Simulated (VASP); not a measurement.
# GaN (Fm-3m) in VASP: G0W0 quasiparticle levels with PBE

Aim: the G0W0 quasiparticle levels of GaN with PBE.

All numbers are computed with VASP 6.6.1; they aren't measurements. Logs are shortened: lines on timing, memory, paths and dates and some standing lists are left out, and cuts for length are marked.

**1. The cell of the first run**

Symmetry: Fm-3m, No. 225, cubic system. The conventional cell has a = 4.217 Å, b = 4.217 Å, c = 4.217 Å, α = 90.00°, β = 90.00°, γ = 90.00°. Within 2.8 Å of Ga (site symmetry m-3m) lie 6 N at 2.11 Å. Within 2.8 Å of N (site symmetry m-3m) lie 6 Ga at 2.11 Å.

**2. G0W0 quasiparticle levels, PBE**

Input file POSCAR:

```
GaN
1.0
    0.0000000000      2.1085153689      2.1085153689
    2.1085153689      0.0000000000      2.1085153689
    2.1085153689      2.1085153689      0.0000000000
Ga N
1 1
Direct
    0.5000000000      0.5000000000      0.5000000000
    0.0000000000      0.0000000000      0.0000000000
```

Input file INCAR.step1:

```
PREC = Accurate
ENCUT = 500
EDIFF = 1E-8
ISMEAR = 0
SIGMA = 0.01
LREAL = False
LASPH = True
NELM = 100
ALGO = Normal
LWAVE = True
LCHARG = False
GGA = PE
```

Input file INCAR.step2:

```
PREC = Accurate
ENCUT = 500
EDIFF = 1E-8
ISMEAR = 0
SIGMA = 0.01
LREAL = False
LASPH = True
NELM = 1
ALGO = Exact
LWAVE = True
LCHARG = False
GGA = PE
NBANDS = 39
LOPTICS = True
ISTART = 1
```

Input file INCAR.step3:

```
PREC = Accurate
ENCUT = 500
EDIFF = 1E-8
ISMEAR = 0
SIGMA = 0.01
LREAL = False
LASPH = True
ALGO = EVGW0
LWAVE = False
LCHARG = False
GGA = PE
NELMGW = 1
NBANDS = 39
ENCUTGW = 150.0
NOMEGA = 96
PRECFOCK = Fast
ISTART = 1
NBANDSGW = 17
OMEGAMAX = 20
```

Input file KPOINTS:

```
regular mesh
0
Gamma
  8 8 8
```

Potentials or basis: VASP PAW PBE potentials, release 64 (Ga_d_GW, N_GW).

Command:

```
cat potpaw_PBE.64/Ga_d_GW/POTCAR potpaw_PBE.64/N_GW/POTCAR > POTCAR
cp INCAR.step1 INCAR
mpirun -np 1 vasp_std > vasp.out
cp INCAR.step2 INCAR
mpirun -np 1 vasp_std > vasp.out
cp INCAR.step3 INCAR
mpirun -np 1 vasp_std > vasp.out
```

OUTCAR:

```text
PREC = Accurate
   ENCUT = 500
   EDIFF = 1E-8
   ISMEAR = 0
   LREAL = False
   LASPH = True
   GGA = PE
   NELMGW = 1
   ENCUTGW = 150.0
   PRECFOCK = Fast
   ISTART = 1

 ion  position               nearest neighbor table
   1  0.500  0.500  0.500-   2 2.11   2 2.11   2 2.11   2 2.11   2 2.11   2 2.11
   2  0.000  0.000  0.000-   1 2.11   1 2.11   1 2.11   1 2.11   1 2.11   1 2.11

  LATTYP: Found a face centered cubic cell.
 ALAT       =     4.2170307378

  Lattice vectors:

 A1 = (   0.0000000000,   2.1085153689,   2.1085153689)
 A2 = (   2.1085153689,   0.0000000000,   2.1085153689)
 A3 = (   2.1085153689,   2.1085153689,   0.0000000000)

Analysis of symmetry for initial positions (statically):
=====================================================================
 Subroutine PRICEL returns:
 Original cell was already a primitive cell.

 Routine SETGRP: Setting up the symmetry group for a
 face centered cubic supercell.

 Subroutine GETGRP returns: Found 48 space group operations
 (whereof 48 operations were pure point group operations)
 out of a pool of 48 trial point group operations.

The static configuration has the point symmetry O_h .

Analysis of symmetry for dynamics (positions and initial velocities):
=====================================================================
 Subroutine PRICEL returns:
 Original cell was already a primitive cell.

 Routine SETGRP: Setting up the symmetry group for a
 face centered cubic supercell.

 Subroutine GETGRP returns: Found 48 space group operations
 (whereof 48 operations were pure point group operations)
 out of a pool of 48 trial point group operations.

The dynamic configuration has the point symmetry O_h .

 Subroutine INISYM returns: Found 48 space group operations
 (whereof 48 operations are pure point group operations),
 and found     1 'primitive' translations

----------------------------------------------------------------------------------------

                                     Primitive cell

  volume of cell :      18.7482

  direct lattice vectors                    reciprocal lattice vectors
     0.000000000  2.108515369  2.108515369    -0.237133676  0.237133676  0.237133676
     2.108515369  0.000000000  2.108515369     0.237133676 -0.237133676  0.237133676
[... 46 lines left out ...]
  0.500000  0.000000  0.000000      4.000000
  0.125000  0.125000  0.000000      6.000000
[... 16 lines left out ...]
  0.500000  0.250000  0.125000     48.000000
 -0.375000  0.250000  0.125000     24.000000
 [... further k-points ...]
   k-points           NKPTS =     29   k-points in BZ     NKDIM =    512   number of bands    NBANDS=     39
   number of dos      NEDOS =    301   number of ions     NIONS =      2
   total plane-waves  NPLWV =  13824
   dimension x,y,z NGX =    24 NGY =   24 NGZ =   24
   dimension x,y,z NGXF=    48 NGYF=   48 NGZF=   48
   ions per type =               1   1
   NGX,Y,Z   is equivalent  to a cutoff of  13.38, 13.38, 13.38 a.u.
   NGXF,Y,Z  is equivalent  to a cutoff of  26.76, 26.76, 26.76 a.u.
 SYSTEM =  unknown system
   PREC   = accura    normal or accurate (medium, high low for compatibility)
   ISTART =      1    job   : 0-new  1-cont  2-samecut
   ICHARG =      0    charge: 1-file 2-atom 10-const
   ISPIN  =      1    spin polarized calculation?
   LNONCOLLINEAR =      F non collinear calculations
   LSORBIT =      F    spin-orbit coupling
   LASPH  =      T    aspherical Exc in radial PAW
   ENCUT  =  500.0 eV  36.75 Ry    6.06 a.u.   5.44  5.44  5.44*2*pi/ulx,y,z
   NELM   =     60;   NELMIN=  2; NELMDL=  0     # of ELM steps
   EDIFF  = 0.1E-07   stopping-criterion for ELM
   LREAL  =      F    real-space projection
   EDIFFG = 0.1E-06   stopping-criterion for IOM
   NSW    =      0    number of steps for IOM
   IBRION =     -1    ionic relax: 0-MD 1-quasi-New 2-CG
   NFREE  =      0    steps in history (QN), initial steepest desc. (CG)
   ISIF   =      0    stress and relaxation
   ISYM   =      3    0-nonsym 1-usesym 2-fastsym
   POTIM  = 0.5000    time-step for ionic-motion
   TEBEG  =    0.0;   TEEND  =   0.0 temperature during run
   PSTRESS=    0.0 pullay stress
   NELECT =      18.0000    total number of electrons
   NUPDOWN=      -1.0000    fix difference up-down
   EMIN   =  10.00;   EMAX   =-10.00  energy-range for DOS
   EFERMI =   0.00;   METHOD = LEGACY
   ISMEAR =     0;   SIGMA  =   0.01  broadening in eV -4-tet -1-fermi 0-gaus
   EFERMI_NEDOS =   21; number of points for ismear=-14 and -15
   IALGO  =     38    algorithm
   IMIX   =      4    mixing-type and parameters
     AMIX     =   0.40;   BMIX     =  1.00
     AMIX_MAG =   1.60;   BMIX_MAG =  1.00
  volume/ion in A,a.u.               =       9.37        63.26
  Fermi-wavevector in a.u.,A,eV,Ry     =   1.615024  3.051952 35.488097  2.608302
  Thomas-Fermi vector in A             =   2.709838
   LORBIT       =      0    0 simple, 1 ext, 2 COOP (PROOUT), +10 PAW based schemes
   GGA     = PE    functional components
   LHFCALC =     T    Hartree Fock is set to
   PRECFOCK=fast      Normal, Fast or Accurate (Low or Medium for compatibility)
   ENCUT4O =  -1.0   cutoff for four orbital integrals eV
   NKREDX  =     1    reduce k-point grid by
   NKREDY  =     1    reduce k-point grid by
   NKREDZ  =     1    reduce k-point grid by
   AEXX    =    1.0000 exact exchange contribution
   HFSCREEN=    0.0000 screening length (either q_TF or 0.3 A-1)
   HFSCREENC=   0.0000 screening length for correlation (either q_TF or 0.3 A-1)
   ENCUTFOCK=  -1.0 apply spherical cutoff to Coloumb kernel
   IVDW    =     0    specifies the selected vdW correction
   LEPSILON=     F    determine dielectric tensor
   LRPA    =     F    only Hartree local field effects (RPA)
   LRPAFORCE           =     F    calculate RPA forces
   ENCUTGW             = 150.0    cutoff for response function in eV
   ENCUTGWSOFT         = 120.0    soft cutoff for Coulomb kernel in GW response function in eV
   ENCUTLF             =  -1.0    cutoff for local field effects
   NELMGW              =     1    number of iterations in solving QP/BSE equation
   NELMHF              =     1    number of iterations in the inner HF iteration
   NKREDLFX            =     1    NKREDLFY  =   1   NKREDLFZ  =   1
 non-spin polarized calculation
 Gauss-broadening in eV      SIGMA  =   0.01
  energy-cutoff  :      500.00
  volume of cell :       18.75
 maximum number of plane-waves:       531
 NGX is ok and might be reduce to    24
  NGX = 14; NGY = 14; NGZ = 14
   NGX = 11   NGY = 11   NGZ = 11
 maximum number of plane-waves:        84
 NGX is ok and might be reduce to    14

 QP shifts <psi_nk| G(iteration)W_0 |psi_nk>: iteration 1
 for sc-GW calculations column KS-energies equals QP-energies in previous step
 and V_xc(KS)=  KS-energies - (<T + V_ion + V_H > + <T+V_H+V_ion>^1  + <V_x>^1)

 k-point   1 :       0.0000    0.0000    0.0000
  band No.  KS-energies  QP-energies   sigma(KS)   V_xc(KS)     V^pw_x(r,r')   Z            occupation Imag(sigma)

      1      -9.6052     -10.2243     -15.4662     -14.5467     -24.4216       0.6732       2.0000       1.3268
      2      -6.2956      -9.1085     -25.4997     -21.6472     -34.9877       0.7302       2.0000       0.1221
      3      -6.2956      -9.1085     -25.4997     -21.6472     -34.9877       0.7302       2.0000       0.1221
      4      -6.2956      -9.1085     -25.4997     -21.6472     -34.9877       0.7302       2.0000       0.1221
      5      -6.1992      -9.0475     -25.7564     -21.8489     -35.4608       0.7289       2.0000       0.1545
      6      -6.1992      -9.0475     -25.7564     -21.8489     -35.4608       0.7289       2.0000       0.1545
[... 480 lines left out ...]
      4      -6.2439      -9.0201     -25.3559     -21.5550     -34.8173       0.7304       2.0000       0.1408
      5      -6.0605      -8.9132     -25.8242     -21.9303     -35.3734       0.7326       2.0000       0.1253
      6      -4.7337      -6.3200     -21.4104     -19.2506     -30.1481       0.7345       2.0000       0.5770
[... 9 lines left out ...]
     16      31.2698      32.1455     -10.9514     -12.0519      -4.1528       0.7957       0.0000      -0.9196
     17      34.4551      35.6868     -10.6610     -12.1580      -4.1061       0.8228       0.0000      -1.0300

 [... further k-points ...]
```

OUTCAR.step2:

```text
PREC = Accurate
   ENCUT = 500
   EDIFF = 1E-8
   ISMEAR = 0
   LREAL = False
[... 1133 lines left out ...]
     0.00000     8.44820     8.44820     8.44820    -0.00000    -0.00000     0.00000
     1.08082     8.70773     8.70773     8.70773    -0.00000    -0.00000     0.00000
     2.16164     9.77652     9.77652     9.77652    -0.00000    -0.00000     0.00000
     3.24246    11.33870    11.33870    11.33870    -0.00000    -0.00000     0.00000
     4.32328    14.44490    14.44490    14.44490    -0.00000    -0.00000     0.00000
     5.40409     7.19000     7.19000     7.19000    -0.00000    -0.00000    -0.00000
[... 92 lines left out ...]
   105.92026     0.91724     0.91724     0.91724     0.00000     0.00000    -0.00000
   107.00108     0.91932     0.91932     0.91932     0.00000     0.00000    -0.00000
```

Run time: 6.4 min. Hardware: 1 thread of Intel Xeon 6975P-C (Granite Rapids), shared host; peak memory 0.55 GiB.

Results:

| Property | Result |
| --- | --- |
| Quasiparticle gap | 1.61 eV |
| Least direct quasiparticle gap | 3.87 eV |
| Band gap of the starting levels on the mesh | 0.65 eV |
| Least direct gap of the starting levels on the mesh | 2.84 eV |

Caveat: bands, screening cutoff and mesh are small and nothing is extrapolated, so the quasiparticle values aren't converged.
